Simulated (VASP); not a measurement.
# HCl in VASP: further runs

Runs on HCl. Level: PBEsol. Tasks: single point, relaxation of cell and atoms.

All numbers are computed with VASP 6.6.1; they aren't measurements. Logs are shortened: lines on timing, memory, paths and dates and some standing lists are left out, and cuts for length are marked.

## Step 1: The cell of the first run

The structure is tetragonal, space group I4mm (No. 107). The conventional cell has a = 3.079 Å, b = 3.079 Å, c = 4.370 Å, α = 90.00°, β = 90.00°, γ = 90.00°. Within 1.7 Å of H (site symmetry 4mm) lie 1 Cl at 1.31 Å. Cl (site symmetry 4mm) has 1 H at 1.31 Å within 1.7 Å.

## Step 2: Single point, PBEsol

Contents of INCAR:

```
SYSTEM = HCl
  PREC = Accurate
  ENCUT = 520
  EDIFF = 1E-6
  ISMEAR = 0
  SIGMA = 0.01
  LREAL = .FALSE.
  LASPH = .TRUE.
  NELM = 80
  ALGO = Normal
  ISIF = 2
  LWAVE = .FALSE.
  LCHARG = .FALSE.
  GGA = PS
  NBANDS = 11
```

Contents of KPOINTS:

```
regular mesh
0
G
  8 8 8
  0 0 0
```

Contents of POSCAR:

```
HCl
1.0
   -1.5393457517      1.5393457592      2.1848719562
    1.5393457517     -1.5393457592      2.1848719562
    1.5393457517      1.5393457592     -2.1848719562
H Cl
1 1
Direct
    0.6844103254      0.6844103254      0.0000000000
    0.9835896746      0.9835896746      0.0000000000
```

Potentials or basis: VASP PAW PBE potentials, release 64 (H, Cl).

On the command line:

```sh
> cat potpaw_PBE.64/H/POTCAR potpaw_PBE.64/Cl/POTCAR > POTCAR
> mpirun -np 1 vasp_std > vasp.out
```

OUTCAR:

```text
SYSTEM = HCl
   PREC = Accurate
   ENCUT = 520
   EDIFF = 1E-6
   ISMEAR = 0
   LREAL = .FALSE.
   LASPH = .TRUE.
   NELM = 80
   ISIF = 2
   GGA = PS

 ion  position               nearest neighbor table
   1  0.684  0.684  0.000-   2 1.31
   2  0.984  0.984  0.000-   1 1.31

  LATTYP: Found a body centered tetragonal cell.
 ALAT       =     3.0786915034
 C/A-ratio  =     1.4193510157

  Lattice vectors:

 A1 = (  -1.5393457517,   1.5393457592,   2.1848719562)
 A2 = (   1.5393457517,  -1.5393457592,   2.1848719562)
 A3 = (   1.5393457517,   1.5393457592,  -2.1848719562)

Analysis of symmetry for initial positions (statically):
=====================================================================
 Subroutine PRICEL returns:
 Original cell was already a primitive cell.

 Routine SETGRP: Setting up the symmetry group for a
 body centered tetragonal supercell.

 Subroutine GETGRP returns: Found  8 space group operations
 (whereof  8 operations were pure point group operations)
 out of a pool of 16 trial point group operations.

The static configuration has the point symmetry C_4v.

Analysis of symmetry for dynamics (positions and initial velocities):
=====================================================================
 Subroutine PRICEL returns:
 Original cell was already a primitive cell.

 Routine SETGRP: Setting up the symmetry group for a
 body centered tetragonal supercell.

 Subroutine GETGRP returns: Found  8 space group operations
 (whereof  8 operations were pure point group operations)
 out of a pool of 16 trial point group operations.

The dynamic configuration has the point symmetry C_4v.

 Subroutine INISYM returns: Found  8 space group operations
 (whereof  8 operations are pure point group operations),
 and found     1 'primitive' translations

----------------------------------------------------------------------------------------

                                     Primitive cell

  volume of cell :      20.7090

  direct lattice vectors                    reciprocal lattice vectors
    -1.539345752  1.539345759  2.184871956     0.000000000  0.324813316  0.228846363
     1.539345752 -1.539345759  2.184871956     0.324813317  0.000000000  0.228846363
     1.539345752  1.539345759 -2.184871956     0.324813317  0.324813316  0.000000000

  length of vectors
     3.084288601  3.084288601  3.084288601     0.397334051  0.397334052  0.459355397

  position of ions in fractional coordinates (direct lattice)
     0.684410325  0.684410325  0.000000000
[... 81 lines left out ...]
   NSW    =      0    number of steps for IOM
   IBRION =     -1    ionic relax: 0-MD 1-quasi-New 2-CG
   NFREE  =      0    steps in history (QN), initial steepest desc. (CG)
   ISIF   =      2    stress and relaxation
   ISYM   =      2    0-nonsym 1-usesym 2-fastsym
   POTIM  = 0.5000    time-step for ionic-motion
   TEBEG  =    0.0;   TEEND  =   0.0 temperature during run
   PSTRESS=    0.0 pullay stress
   NELECT =       8.0000    total number of electrons
   NUPDOWN=      -1.0000    fix difference up-down
   EMIN   =  10.00;   EMAX   =-10.00  energy-range for DOS
   EFERMI =   0.00;   METHOD = LEGACY
   ISMEAR =     0;   SIGMA  =   0.01  broadening in eV -4-tet -1-fermi 0-gaus
   EFERMI_NEDOS =   21; number of points for ismear=-14 and -15
   IALGO  =     38    algorithm
   IMIX   =      4    mixing-type and parameters
     AMIX     =   0.40;   BMIX     =  1.00
     AMIX_MAG =   1.60;   BMIX_MAG =  1.00
  volume/ion in A,a.u.               =      10.35        69.88
  Fermi-wavevector in a.u.,A,eV,Ry     =   1.192300  2.253119 19.341746  1.421578
  Thomas-Fermi vector in A             =   2.328341
   LORBIT       =      0    0 simple, 1 ext, 2 COOP (PROOUT), +10 PAW based schemes
   GGA     = PS    functional components
   LHFCALC =     F    Hartree Fock is set to
   AEXX    =    0.0000 exact exchange contribution
   IVDW    =     0    specifies the selected vdW correction
   LEPSILON=     F    determine dielectric tensor
   LRPA    =     F    only Hartree local field effects (RPA)
 non-spin polarized calculation
 Gauss-broadening in eV      SIGMA  =   0.01
  energy-cutoff  :      520.00
  volume of cell :       20.71
 maximum number of plane-waves:       568
   NGX = 11   NGY = 11   NGZ = 11

 number of electron       8.0000000 magnetization

 Free energy of the ion-electron system (eV)
  ---------------------------------------------------
  ext. energy  EPLUGINS =         0.00000000
  ---------------------------------------------------
  free energy    TOTEN  =        -5.59220910 eV

  energy without entropy =       -5.59220910  energy(sigma->0) =       -5.59220910

 E-fermi :   4.1821     XC(G=0): -10.4788

 val. band max:        4.1058623555   @ k =   0.0000   0.0000   0.0000
 cond. band min:       6.1530612465   @ k =   0.5000   0.5000   0.5000
 fundamental gap:      2.0471988910
 Fermi energy:         4.1821387663

 k-point     1 :       0.0000    0.0000    0.0000
  band No.  band energies     occupation
      1     -13.4970      2.00000
      2       0.7614      2.00000
      3       4.1059      2.00000
      4       4.1059      2.00000
      5       9.5767      0.00000
      6      15.5982      0.00000
      7      15.5982      0.00000
      8      16.4319      0.00000
      9      16.8825      0.00000
     10      20.7802      0.00000
     11      22.5831      0.00000
[... 309 lines left out ...]
 k-point    24 :       0.3750    0.1250    0.1250
  band No.  band energies     occupation
      1     -11.2017      2.00000
      2      -3.1767      2.00000
      3       1.1727      2.00000
      4       1.4994      2.00000
      5      10.4962      0.00000
      6      13.4424      0.00000
      7      15.2689      0.00000
      8      17.4029      0.00000
      9      21.8529      0.00000
     10      23.8320      0.00000
     11      27.4061      0.00000

 [... further k-points ...]
[... 5 lines left out ...]
  --------------------------------------------------------------------------------------
  -------------------------------------------------------------------------------------
  Total        2.8276244      2.8276245      2.7076126      0.0000000      0.0000000      0.0000000
  in kB      218.7630508    218.7630529    209.4781711      0.0000000      0.0000000      0.0000000
  external PRESSURE =     215.6680916 kB  Pullay stress =       0.0000000 kB

 VOLUME and BASIS-vectors are now :
 -----------------------------------------------------------------------------
  energy-cutoff  :      520.00
  volume of cell :       20.71
      direct lattice vectors                 reciprocal lattice vectors
    -1.539345752  1.539345759  2.184871956     0.000000000  0.324813316  0.228846363
     1.539345752 -1.539345759  2.184871956     0.324813317  0.000000000  0.228846363
     1.539345752  1.539345759 -2.184871956     0.324813317  0.324813316  0.000000000

 POSITION                                       TOTAL-FORCE (eV/Angst)
 -----------------------------------------------------------------------------------
      0.00000      0.00000      2.99070         0.000000     -0.000000      0.098319
      0.00000      0.00000      4.29803        -0.000000      0.000000     -0.098319
 -----------------------------------------------------------------------------------
    total drift:                               -0.000002     -0.000002     -0.000152

  FREE ENERGIE OF THE ION-ELECTRON SYSTEM (eV)
  ---------------------------------------------------
  free  energy   TOTEN  =        -5.5922091015 eV

  energy  without entropy=       -5.5922091015  energy(sigma->0) =       -5.59220910
```

OSZICAR:

```text
N       E                     dE             d eps       ncg     rms          rms(c)
DAV:   1     0.183794924346E+02    0.18379E+02   -0.38329E+03  1314   0.619E+02
DAV:   2    -0.492759168295E+01   -0.23307E+02   -0.22019E+02  1720   0.114E+02
DAV:   3    -0.570505455106E+01   -0.77746E+00   -0.77555E+00  1578   0.183E+01
DAV:   4    -0.570770464268E+01   -0.26501E-02   -0.26499E-02  1568   0.135E+00
DAV:   5    -0.570771730161E+01   -0.12659E-04   -0.12659E-04  1597   0.914E-02    0.936E+00
DAV:   6    -0.561258764412E+01    0.95130E-01   -0.12268E-01  1456   0.186E+00    0.551E+00
DAV:   7    -0.559299576518E+01    0.19592E-01   -0.95118E-02  1492   0.175E+00    0.916E-01
DAV:   8    -0.559219367593E+01    0.80209E-03   -0.75519E-03  1441   0.549E-01    0.149E-01
DAV:   9    -0.559221421216E+01   -0.20536E-04   -0.24370E-04  1554   0.124E-01    0.514E-02
DAV:  10    -0.559220827226E+01    0.59399E-05   -0.19495E-05  1520   0.242E-02    0.204E-02
DAV:  11    -0.559220910150E+01   -0.82924E-06   -0.32406E-06  1505   0.123E-02
   1 F= -.55922091E+01 E0= -.55922091E+01  d E =-.118995E-29
```

stdout:

```text
POSCAR found type information on POSCAR H Cl
 POSCAR found :  2 types and       2 ions
 scaLAPACK will be used
 -----------------------------------------------------------------------------
|                                                                             |
|                                                                             |
|     You enforced a specific xc type in the INCAR file but a different       |
|     I HOPE YOU KNOW WHAT YOU ARE DOING!                                     |
|                                                                             |
 -----------------------------------------------------------------------------

 LDA part: xc-table for (Slater+PW92), standard interpolation
 POSCAR, INCAR and KPOINTS ok, starting setup
 FFT: planning ... GRIDC
 FFT: planning ... GRID_SOFT
 FFT: planning ... GRID
 WAVECAR not read
 entering main loop
```

Run time: 3.6 s. Hardware: 1 thread of Intel Xeon 6975P-C (Granite Rapids), shared host; peak memory 0.14 GiB.

Results:

```
Free energy            : -5.5922 eV
Pressure               : 21.6 GPa
Largest force          : 0.098 eV/Å
Band gap on the k mesh : 2.05 eV, indirect (least direct gap 4.29 eV)
```

Forces in eV/Å, atoms in the order of the input:
```
H    0.000  0.000  0.098
Cl   0.000  0.000 -0.098
```

Caveat: the PAW data sets were made with another functional, which shifts forces and pressure a little. As with any semilocal functional, this PBEsol gap is likely too small.

## Step 3: Relaxation of cell and atoms, PBEsol, target pressure 22 GPa, at which the enthalpy is minimised

This run uses another cell than the first one, of 20.31 Å³/atom, 1.961 times its volume.

Contents of INCAR:

```
SYSTEM = HCl
PREC = Accurate
ENCUT = 600
EDIFF = 1E-6
ISMEAR = 0
SIGMA = 0.01
LREAL = .False.
LASPH = .True.
NELM = 80
ALGO = Normal
ISIF = 3
LWAVE = .False.
LCHARG = .False.
GGA = PS
IBRION = 2
NSW = 80
EDIFFG = -0.001
PSTRESS = 220.0
```

Contents of KPOINTS:

```
Automatic mesh
0
Gamma
  8 8 8
  0 0 0
```

Contents of POSCAR:

```
HCl
1.0
   -1.9575706260      1.9575529748      2.6499762601
    1.9575706260     -1.9575529748      2.6499762601
    1.9575706260      1.9575529748     -2.6499762601
H Cl
1 1
Direct
    0.7114147217      0.7114147217      0.0000000000
    0.9565852783      0.9565852783      0.0000000000
```

Potentials or basis: VASP PAW PBE potentials, release 64 (H, Cl).

On the command line:

```sh
> cat potpaw_PBE.64/H/POTCAR potpaw_PBE.64/Cl/POTCAR > POTCAR
> mpirun -np 1 vasp_std > vasp.out
```

Wall time 3.8 min (1 thread of Intel Xeon 6975P-C (Granite Rapids), shared host); peak memory 0.22 GiB.

The run converged. Its results:

```
Free energy                                            : -5.5963 eV
Relaxed volume                                         : 10.36 Å³/atom
Relaxed cell                                           : a = 3.084 Å, b = 3.084 Å, c = 3.084 Å, α = 120.11°, β = 120.11°, γ = 89.81°
Space group after relaxing (to 0.05 Å)                 : I4mm (No. 107)
Energy change on relaxing (the enthalpy is what falls) : +314.9 meV/atom
Ionic steps                                            : 46
Pressure after relaxing                                : 22.0 GPa
Band gap on the k mesh                                 : 2.07 eV, indirect (least direct gap 4.31 eV)
```

Step by step:
```tsv
step	energy change (eV)	largest force (eV/Å)	pressure (GPa)	volume (Å³)
1	0.0000	0.1057	-0.19	40.62
3	0.6429	7.2340	20.95	27.68
5	1.2159	1.1484	45.62	17.78
7	0.8618	2.1000	34.49	19.65
9	0.5726	0.3091	20.94	21.17
11	0.5897	0.2724	21.39	21.04
13	0.6343	0.0610	22.29	20.69
15	0.6231	0.0331	21.62	20.77
17	0.6190	0.0112	21.55	20.80
19	0.6116	0.0310	21.47	20.85
21	0.6278	0.0346	22.06	20.73
23	0.6310	0.0318	21.94	20.71
25	0.6309	0.0002	22.04	20.71
27	0.6283	0.0003	21.96	20.73
29	0.6281	0.0072	21.98	20.73
31	0.6286	0.0071	21.96	20.72
33	0.6294	0.0026	22.02	20.72
35	0.6288	0.0063	22.01	20.72
37	0.6287	0.0002	21.97	20.72
39	0.6287	0.0008	21.97	20.72
41	0.6294	0.0018	21.99	20.72
43	0.6301	0.0049	22.00	20.71
45	0.6298	0.0011	22.02	20.72
46	0.6297	0.0009	22.01	20.72
```

Final structure:
```yaml
crystal:
  lattice:
    - [-1.53968, 1.53968, 2.18466]
    - [1.53968, -1.53968, 2.18466]
    - [1.53968, 1.53968, -2.18466]
  atoms:
    - { symbol: H, position: [0.68490, 0.68490, 0.00000] }
    - { symbol: Cl, position: [0.98310, 0.98310, 0.00000] }
```

Levels at points of the mesh, in eV from the valence-band top:
| k point | band 1 | band 2 | band 3 | band 4 | band 5 | band 6 | band 7 | band 8 |
| --- | --- | --- | --- | --- | --- | --- | --- | --- |
| (0.00, 0.00, 0.00) | -17.61 | -3.37 | 0.00 | 0.00 | 5.51 | 11.49 | 11.49 | 12.31 |
| (0.50, 0.00, 0.00) | -15.60 | -7.92 | -2.14 | -0.73 | 6.33 | 8.50 | 11.13 | 13.07 |
| (0.00, 0.50, 0.50) | -15.60 | -7.92 | -2.14 | -0.73 | 6.33 | 8.50 | 11.13 | 13.07 |
| (0.00, 0.50, 0.00) | -15.60 | -7.92 | -2.14 | -0.73 | 6.33 | 8.50 | 11.13 | 13.07 |
| (0.50, 0.50, 0.00) | -15.08 | -5.52 | -5.51 | -2.02 | 3.11 | 6.68 | 15.87 | 18.50 |
| (0.50, 0.50, 0.50) | -14.65 | -8.57 | -2.24 | -2.24 | 2.07 | 7.58 | 17.64 | 20.33 |

Caveat: the cell is relaxed towards a set pressure, so the enthalpy falls and the energy may rise; the volume moved by over 15 % at a fixed basis, so the end points are rough; the PAW data sets were made with another functional, which shifts forces and pressure a little. Expect the measured gap to be larger: semilocal functionals such as PBEsol lack the derivative discontinuity.

(Part 1 of 2 ends here.)
